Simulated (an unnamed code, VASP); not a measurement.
# Cr: VASP beside the unnamed code

```
CELL_PARAMETERS angstrom
4.09540 0.00000 0.00000
-2.04770 3.54672 0.00000
0.00000 0.00000 2.19990
ATOMIC_POSITIONS crystal
Cr 0.00000 0.00000 0.00000
Cr 0.33333 0.66667 0.50000
Cr 0.66667 0.33333 0.50000
```

Alike in both runs: task single point; functional LDA; k mesh 10 × 10 × 16; occupations fermi-dirac, width 0.1 eV; no spin polarisation.

|  | VASP | unnamed code |
| --- | --- | --- |
| version | VASP 6.6.1 | unnamed code |
| potentials or method | VASP PAW LDA potentials, release 64 (Cr_sv) | plane waves (420 eV) with PAW, scalar-relativistic |
| plane-wave cutoff (eV) | 700 | 420 |
| valence electrons in the cell | 42 | 42 |

The unnamed code gave:

* pressure (GPa): 12.3
* traceless stress, the component that is largest in VASP (GPa): 1.34

Q: Which values does VASP return?

A: Pressure (GPa): 11.9; traceless stress, the component that is largest in VASP (GPa): 1.36.

The unnamed code warns that its potentials were made for another functional, while VASP's fit it. LDA's correlation is that of Perdew and Zunger in VASP and of Perdew and Wang (1992) in the unnamed code.

Cost of the runs:

- unnamed code: 3.1 s of wall time on 2 threads of an Arm Neoverse V2.

Each time is that of a single run on a host shared with other jobs, which can slow it. A time includes anything else that the run computed. The unnamed code was a development build. These times show the scale of the cost.
